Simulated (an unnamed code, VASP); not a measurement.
Two plane-wave programs on Si2Ge

```
CELL_PARAMETERS angstrom
3.89932 0.00000 0.00000
-1.94966 3.37691 0.00000
0.00000 0.00000 9.55136
ATOMIC_POSITIONS crystal
Si 0.66667 0.33333 0.16667
Si 0.33333 0.66667 0.83333
Si 0.66667 0.33333 0.41667
Si 0.00000 0.00000 0.75000
Ge 0.33333 0.66667 0.08333
Ge 0.00000 0.00000 0.50000
```

Alike in both runs: task relaxation of cell and atoms; functional PBEsol; k mesh 12 × 12 × 4; occupations gaussian, width 0.1 eV; no spin polarisation.

```csv
,VASP,unnamed code
version,VASP 6.6.1,unnamed code
potentials or method,"VASP PAW PBE potentials, release 64 (Si, Ge_d)","scalar-relativistic, plane waves, PAW"
plane-wave cutoff (eV),600,420
valence electrons in the cell,44,44
```

|  | VASP | unnamed code | unnamed code less VASP |
| --- | --- | --- | --- |
| gap on the k mesh at the Fermi level, each at its own relaxed structure (eV) | 0.46 | 0.46 | 0.000 |
| relaxed volume (Å³/atom) | 20.85 | 20.84 | -0.014 |

VASP's potentials were made for PBE, not for PBEsol.

How long it took:

- unnamed code: 41 s of wall time on 2 threads of an Arm Neoverse V1, started by `dft run input.yaml --threads 2 --pin off --max-ram 5120MiB --backend cpu --events-out ev --progress --plain --runs-dir out`.

Each time is that of a single run on a host shared with other jobs, which can slow it. The unnamed code's time covers its whole relaxation, of 5 steps. The unnamed code was a development build. These times show the scale of the cost.
